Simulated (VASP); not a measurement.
# MgRuO (P-6m2) in VASP: notebook, part 2 of 2

VASP 6.6.1. Earlier steps stand in the parts before.

### 4 Single point, PBE, collinear spin, ferromagnetic start

This run uses another cell than the first one, of 13.56 Å³/atom, 1.009 times its volume.

INCAR reads:

```
PREC = Accurate
ENCUT = 600
EDIFF = 1E-6
ISMEAR = 0
SIGMA = 0.1
LREAL = F
LASPH = T
NELM = 200
ALGO = Normal
ISIF = 2
LWAVE = F
LCHARG = F
ISPIN = 2
MAGMOM = 0 0.3 0.15
LORBIT = 11
LMAXMIX = 4
GGA = PE
NBANDS = 22
GGA_COMPAT = F
```

KPOINTS reads:

```
regular mesh
0
Gamma
  6 6 6
```

POSCAR reads:

```
MgRuO
1.0
    4.2399270335      0.0000000000      0.0000000000
   -2.1199635168      3.6718845212      0.0000000000
    0.0000000000      0.0000000000      2.6122903628
Mg Ru O
1 1 1
Direct
    0.6666666667      0.3333333333      0.5000000000
    0.3333333333      0.6666666667      0.5000000000
    0.0000000000      0.0000000000      0.0000000000
```

Potentials or basis: VASP PAW PBE potentials, release 64 (Mg, Ru_pv, O).

Command:

```console
> cat potpaw_PBE.64/Mg/POTCAR potpaw_PBE.64/Ru_pv/POTCAR potpaw_PBE.64/O/POTCAR > POTCAR
> mpirun -np 1 vasp_std > vasp.out
```

OUTCAR:

```text
PREC = Accurate
   ENCUT = 600
   EDIFF = 1E-6
   ISMEAR = 0
   LREAL = F
   LASPH = T
   NELM = 200
   ISIF = 2
   ISPIN = 2
   LORBIT = 11
   GGA = PE

 ion  position               nearest neighbor table
   1  0.667  0.333  0.500-   2 2.45   2 2.45   2 2.45   3 2.77   3 2.77   3 2.77   3 2.77   3 2.77
                             3 2.77
   2  0.333  0.667  0.500-   1 2.45   1 2.45   1 2.45
   3  0.000  0.000  0.000-   1 2.77   1 2.77   1 2.77   1 2.77   1 2.77   1 2.77

  LATTYP: Found a hexagonal cell.
 ALAT       =     4.2399270335
 C/A-ratio  =     0.6161168204

  Lattice vectors:

 A1 = (   4.2399270335,   0.0000000000,   0.0000000000)
 A2 = (  -2.1199635168,   3.6718845212,   0.0000000000)
 A3 = (   0.0000000000,   0.0000000000,   2.6122903628)

Analysis of symmetry for initial positions (statically):
=====================================================================
 Subroutine PRICEL returns:
 Original cell was already a primitive cell.

 Routine SETGRP: Setting up the symmetry group for a
 hexagonal supercell.

 Subroutine GETGRP returns: Found 12 space group operations
[... 801 lines left out ...]
      5       1.5286      1.00000
      6       1.6752      1.00000
[... 589 lines left out ...]
     21      20.6206      0.00000
     22      21.2261      0.00000

 [... further k-points ...]
[... 5 lines left out ...]
  --------------------------------------------------------------------------------------
  -------------------------------------------------------------------------------------
  Total       -0.0516449     -0.0516449     -0.0589395      0.0000000     -0.0000000      0.0000000
  in kB       -2.0345550     -2.0345550     -2.3219248      0.0000000     -0.0000000      0.0000000
  external PRESSURE =      -2.1303449 kB  Pullay stress =       0.0000000 kB

 VOLUME and BASIS-vectors are now :
 -----------------------------------------------------------------------------
  energy-cutoff  :      600.00
  volume of cell :       40.67
      direct lattice vectors                 reciprocal lattice vectors
     4.239927033  0.000000000  0.000000000     0.235853115  0.136169860  0.000000000
    -2.119963517  3.671884521  0.000000000     0.000000000  0.272339719  0.000000000
     0.000000000  0.000000000  2.612290363     0.000000000  0.000000000  0.382805837

 POSITION                                       TOTAL-FORCE (eV/Angst)
 -----------------------------------------------------------------------------------
      2.11996      1.22396      1.30615         0.000000     -0.000000      0.000000
     -0.00000      2.44792      1.30615        -0.000000      0.000000      0.000000
      0.00000      0.00000      0.00000         0.000000      0.000000      0.000000
 -----------------------------------------------------------------------------------
    total drift:                                0.000000     -0.000000     -0.000000

  FREE ENERGIE OF THE ION-ELECTRON SYSTEM (eV)
  ---------------------------------------------------
  free  energy   TOTEN  =       -13.3018619001 eV

  energy  without entropy=      -13.2883128039  energy(sigma->0) =      -13.29508735

 total charge

# of ion       s       p       d       tot
------------------------------------------
    1        0.244   0.160   0.046   0.450
    2        0.278   6.122   6.166  12.566
    3        1.615   3.123   0.000   4.738
--------------------------------------------------
tot          2.137   9.405   6.212  17.754

 magnetization (x)

# of ion       s       p       d       tot
------------------------------------------
    1       -0.003   0.001   0.001  -0.002
    2        0.002   0.000   0.307   0.309
    3        0.001   0.117   0.000   0.118
--------------------------------------------------
tot         -0.001   0.118   0.308   0.425
```

OSZICAR:

```text
N       E                     dE             d eps       ncg     rms          rms(c)
DAV:   1     0.170835228473E+03    0.17084E+03   -0.12656E+04  2464   0.106E+03
DAV:   2    -0.980238482813E+01   -0.18064E+03   -0.17338E+03  2758   0.292E+02
DAV:   3    -0.149490006894E+02   -0.51466E+01   -0.50834E+01  3100   0.487E+01
DAV:   4    -0.149746147369E+02   -0.25614E-01   -0.25553E-01  2664   0.379E+00
DAV:   5    -0.149747634079E+02   -0.14867E-03   -0.14867E-03  2686   0.288E-01    0.100E+01
DAV:   6    -0.177350833939E+02   -0.27603E+01   -0.20072E+01  2928   0.264E+01    0.202E+01
DAV:   7    -0.134555214687E+02    0.42796E+01   -0.34583E+01  2888   0.194E+01    0.328E+00
DAV:   8    -0.133335549138E+02    0.12197E+00   -0.77730E-01  2620   0.471E+00    0.156E+00
DAV:   9    -0.133094211734E+02    0.24134E-01   -0.21307E-01  2788   0.219E+00    0.943E-01
DAV:  10    -0.133011762439E+02    0.82449E-02   -0.38256E-02  2866   0.876E-01    0.171E-01
DAV:  11    -0.133015347854E+02   -0.35854E-03   -0.21891E-03  2662   0.260E-01    0.107E-01
DAV:  12    -0.133016558929E+02   -0.12111E-03   -0.12019E-04  2800   0.621E-02    0.714E-02
DAV:  13    -0.133018138571E+02   -0.15796E-03   -0.17494E-04  2614   0.700E-02    0.423E-02
DAV:  14    -0.133018519665E+02   -0.38109E-04   -0.63518E-05  2776   0.445E-02    0.200E-02
DAV:  15    -0.133018613966E+02   -0.94302E-05   -0.27713E-05  2686   0.292E-02    0.962E-03
DAV:  16    -0.133018619001E+02   -0.50347E-06   -0.52948E-06  2628   0.119E-02
   1 F= -.13301862E+02 E0= -.13295087E+02  d E =-.135491E-01  mag=     0.4356
```

stdout:

```text
POSCAR found type information on POSCAR MgRuO
 POSCAR found :  3 types and       3 ions
 scaLAPACK will be used
 LDA part: xc-table for (Slater+PW92), standard interpolation
 POSCAR, INCAR and KPOINTS ok, starting setup
 FFT: planning ... GRIDC
 FFT: planning ... GRID_SOFT
 FFT: planning ... GRID
 WAVECAR not read
 entering main loop
```

Wall time 49 s (1 thread of Intel Xeon 6975P-C, shared host); peak memory 0.23 GiB.

Results:

```yaml
Free_energy: -13.3019 eV
Pressure: -0.2 GPa
Net_moment: 0.44 μB per cell
Site_moments: Mg -0.00; Ru +0.31; O +0.12 μB
Valence_electrons_inside_the_program's_atomic_spheres: Mg 0.45; Ru 12.57; O 4.74
```

Caveat: the k points lie up to 0.40 Å⁻¹ apart.

### 5 Relaxation of cell and atoms, PBE, collinear spin, ferromagnetic start

This run uses another cell than the first one, of 15.97 Å³/atom, 1.190 times its volume.

INCAR reads:

```
SYSTEM = MgRuO
  ALGO = Normal
  EDIFF = 1E-7
  EDIFFG = -0.04
  ENCUT = 600
  GGA = PE
  GGA_COMPAT = .FALSE.
  IBRION = 2
  ISIF = 3
  ISMEAR = 0
  ISPIN = 2
  LASPH = .TRUE.
  LCHARG = .FALSE.
  LMAXMIX = 4
  LORBIT = 11
  LREAL = .FALSE.
  LWAVE = .FALSE.
  MAGMOM = 0 1 0
  NELM = 200
  NELMIN = 4
  NSW = 90
  PREC = Accurate
  SIGMA = 0.1
```

KPOINTS reads:

```
k-points
0
G
  6 6 4
  0 0 0
```

POSCAR reads:

```
MgRuO
1.0
    3.7090743600      0.0000000000      0.0000000000
   -1.8545371800      3.2121526200      0.0000000000
    0.0000000000      0.0000000000      4.0222861800
Mg Ru O
1 1 1
Direct
    0.6666666700      0.3333333300      0.5000000000
    0.3333333300      0.6666666700      0.5000000000
    0.0000000000      0.0000000000      0.0000000000
```

Potentials or basis: VASP PAW PBE potentials, release 64 (Mg, Ru_pv, O).

Command:

```console
> cat potpaw_PBE.64/Mg/POTCAR potpaw_PBE.64/Ru_pv/POTCAR potpaw_PBE.64/O/POTCAR > POTCAR
> mpirun -np 1 vasp_std > vasp.out
```

OUTCAR:

```text
SYSTEM = MgRuO
   EDIFF = 1E-7
   EDIFFG = -0.04
   ENCUT = 600
   GGA = PE
   IBRION = 2
   ISIF = 3
   ISMEAR = 0
   ISPIN = 2
   LASPH = .TRUE.
   LORBIT = 11
   LREAL = .FALSE.
   NELM = 200
   NELMIN = 4
   NSW = 90
   PREC = Accurate

 ion  position               nearest neighbor table
   1  0.667  0.333  0.500-   2 2.14   2 2.14   2 2.14
   2  0.333  0.667  0.500-   1 2.14   1 2.14   1 2.14
   3  0.000  0.000  0.000-

  LATTYP: Found a hexagonal cell.
 ALAT       =     3.7090743600
 C/A-ratio  =     1.0844447400

  Lattice vectors:

 A1 = (   3.7090743600,   0.0000000000,   0.0000000000)
 A2 = (  -1.8545371800,   3.2121526200,   0.0000000000)
 A3 = (   0.0000000000,   0.0000000000,   4.0222861800)

Analysis of symmetry for initial positions (statically):
=====================================================================
 Subroutine PRICEL returns:
 Original cell was already a primitive cell.

 Routine SETGRP: Setting up the symmetry group for a
 hexagonal supercell.

 Subroutine GETGRP returns: Found 12 space group operations
 (whereof 12 operations were pure point group operations)
 out of a pool of 24 trial point group operations.

The static configuration has the point symmetry D_3h.

Analysis of symmetry for dynamics (positions and initial velocities):
=====================================================================
 Subroutine PRICEL returns:
 Original cell was already a primitive cell.

 Routine SETGRP: Setting up the symmetry group for a
 hexagonal supercell.

[... 140 lines left out ...]
   LORBIT       =     11    0 simple, 1 ext, 2 COOP (PROOUT), +10 PAW based schemes
   GGA     = PE    functional components
   LHFCALC =     F    Hartree Fock is set to
   AEXX    =    0.0000 exact exchange contribution
   IVDW    =     0    specifies the selected vdW correction
   LEPSILON=     F    determine dielectric tensor
   LRPA    =     F    only Hartree local field effects (RPA)
 conjugate gradient relaxation of ions
 spin polarized calculation
 Gauss-broadening in eV      SIGMA  =   0.10
  energy-cutoff  :      600.00
  volume of cell :       47.92
 maximum number of plane-waves:      1660
 NGX is ok and might be reduce to    30
   NGX = 15   NGY = 15   NGZ = 17

--------------------------------------- Ionic step        1  -------------------------------------------

 number of electron      21.9999998 magnetization       2.1258824

 Free energy of the ion-electron system (eV)
  ---------------------------------------------------
  ext. energy  EPLUGINS =         0.00000000
  ---------------------------------------------------
  free energy    TOTEN  =        -9.70668987 eV

  energy without entropy =       -9.69270460  energy(sigma->0) =       -9.69969723

------------------------ aborting loop because EDIFF is reached ----------------------------------------

  FORCE on cell =-STRESS in cart. coord.  units (eV):
  Direction    XX          YY          ZZ          XY          YZ          ZX
  --------------------------------------------------------------------------------------
  -------------------------------------------------------------------------------------
  Total       10.9831496     10.9831496     -7.4172355      0.0000000     -0.0000000      0.0000000
  in kB      367.2001109    367.2001109   -247.9807522      0.0000000     -0.0000000      0.0000000
  external PRESSURE =     162.1398232 kB  Pullay stress =       0.0000000 kB
[... 1703 lines left out ...]
      3     -31.4242      1.00000
      4      -3.7916      1.00000
      5       1.2544      1.00000
      6       1.7383      1.00000
[... 8 lines left out ...]
     15      18.2787      0.00000
     16      22.2644      0.00000

[... ionic steps 4 to 8 ...]

--------------------------------------- Ionic step        9  -------------------------------------------

 number of electron      21.9999993 magnetization       0.0003711

------------------------ aborting loop because EDIFF is reached ----------------------------------------
[... 69 lines left out ...]
--------------------------------------- Ionic step       11  -------------------------------------------

 number of electron      21.9999997 magnetization       0.0001224

 Free energy of the ion-electron system (eV)
  ---------------------------------------------------
  ext. energy  EPLUGINS =         0.00000000
  ---------------------------------------------------
  free energy    TOTEN  =       -13.43428956 eV

  energy without entropy =      -13.41770384  energy(sigma->0) =      -13.42599670

 E-fermi :   5.8525     XC(G=0): -11.3304

 val. band max:        5.8490630555   @ k =   0.5000   0.0000   0.2500
 cond. band min:       5.8876075362   @ k =   0.5000   0.0000   0.5000
 fundamental gap:      0.0385444806
 Fermi energy:         5.8525162618
[... 831 lines left out ...]
  FREE ENERGIE OF THE ION-ELECTRON SYSTEM (eV)
  ---------------------------------------------------
  free  energy   TOTEN  =       -13.4342895558 eV

  energy  without entropy=      -13.4177038402  energy(sigma->0) =      -13.42599670

 reached required accuracy - stopping structural energy minimisation

 total charge

# of ion       s       p       d       tot
------------------------------------------
    1        0.247   0.160   0.046   0.453
    2        0.271   6.131   6.177  12.578
    3        1.616   3.129   0.000   4.745
--------------------------------------------------
tot          2.134   9.420   6.223  17.777

 magnetization (x)

# of ion       s       p       d       tot
------------------------------------------
    1       -0.000  -0.000  -0.000  -0.000
    2        0.000  -0.000   0.000   0.000
    3        0.000   0.000   0.000   0.000
--------------------------------------------------
tot         -0.000   0.000   0.000   0.000
```

OSZICAR:

```text
N       E                     dE             d eps       ncg     rms          rms(c)
DAV:   1     0.158981585431E+03    0.15898E+03   -0.13098E+04  1344   0.142E+03
DAV:   2    -0.583146199677E+01   -0.16481E+03   -0.16010E+03  1648   0.338E+02
[... 189 lines left out ...]
DAV:   5    -0.134342442217E+02    0.13865E-02   -0.14787E-02  1392   0.795E-01    0.129E-01
DAV:   6    -0.134342667708E+02   -0.22549E-04   -0.13794E-03  1664   0.310E-01    0.642E-02
DAV:   7    -0.134342904806E+02   -0.23710E-04   -0.12043E-04  1440   0.837E-02    0.308E-02
DAV:   8    -0.134342898534E+02    0.62724E-06   -0.34298E-05  2016   0.376E-02    0.774E-03
DAV:   9    -0.134342895132E+02    0.34018E-06   -0.41037E-06  1552   0.127E-02    0.174E-03
DAV:  10    -0.134342895558E+02   -0.42613E-07   -0.12358E-07   896   0.292E-03
  11 F= -.13434290E+02 E0= -.13425997E+02  d E =-.392880E-01  mag=     0.0001
```

It took 7.5 min on 1 thread of Intel Xeon 6975P-C, shared host; peak memory 0.24 GiB.

What came out:

```yaml
Free_energy: -13.4343 eV
Relaxed_volume: 13.40 Å³/atom
Relaxed_cell: a = 4.234 Å, b = 4.234 Å, c = 2.590 Å, α = 90.00°, β = 90.00°, γ = 120.00°
Space_group_after_relaxing_to_0.05_Å: P-6m2 (No. 187)
Energy_gained_by_relaxing: 1242.5 meV/atom
Ionic_steps: 11
Pressure_after_relaxing: 0.0 GPa
Band_gap_on_the_k_mesh: zero (filled and empty bands overlap)
Net_moment: 0.00 μB per cell
Valence_electrons_inside_the_program's_atomic_spheres: Mg 0.45; Ru 12.58; O 4.75
```

The path:
```tsv
step	energy change (eV)	largest force (eV/Å)	pressure (GPa)	volume (Å³)
1	0.0000	0.0000	16.21	47.92
2	-2.1439	0.0000	-9.51	58.43
3	-2.1475	0.0000	-9.73	58.58
4	-2.9690	0.0000	-9.31	50.87
5	5.5284	0.0000	149.01	28.61
6	-3.0304	0.0000	-12.32	49.30
7	-3.5184	0.0000	6.66	38.82
8	-3.6606	0.0000	-6.95	43.12
9	-3.6883	0.0000	-4.29	41.88
10	-3.7125	0.0000	3.09	39.25
11	-3.7276	0.0000	0.04	40.21
```

Final structure:
```xyz
3
Lattice="4.2337 0.0000 0.0000 -2.1169 3.6665 0.0000 0.0000 0.0000 2.5902" Properties=species:S:1:pos:R:3 pbc="T T T"
Mg    2.1169    1.2222    1.2951
Ru    0.0000    2.4444    1.2951
O     0.0000    0.0000    0.0000
```

Caveat: the k points lie up to 0.61 Å⁻¹ apart in the final cell; the volume moved by over 15 % at a fixed basis, so the end points are rough.

### 6 Overview

```csv
task,cell,k mesh,gap on the mesh (eV),pressure (GPa),moment (μB)
single point,"a = 4.238, b = 4.238, c = 2.590 Å, angles 90.0, 90.0, 120.0°, 3 atoms",6 × 6 × 4,none,-0.1,0.13
single point,"a = 3.709, b = 3.709, c = 4.022 Å, angles 90.0, 90.0, 120.0°, 3 atoms",6 × 6 × 4,none,16.2,2.13
single point,"a = 4.240, b = 4.240, c = 2.612 Å, angles 90.0, 90.0, 120.0°, 3 atoms",6 × 6 × 6,none,-0.2,0.44
relaxation of cell and atoms,"relaxed from a = 3.709, b = 3.709, c = 4.022 Å, angles 90.0, 90.0, 120.0°, 3 atoms",6 × 6 × 4,none,0.0,0.00
```

Alike in all rows: level PBE; potentials or basis VASP PAW PBE potentials, release 64 (Mg, Ru_pv, O); spin collinear, ferromagnetic start; cutoff (eV) 600; smearing gaussian 0.1 eV.

Caveats: all runs use coarse meshes; the volume moved by over 15 % at a fixed basis, so the end points are rough (some runs).

Absolute energies hang on the potentials; compare differences alone.
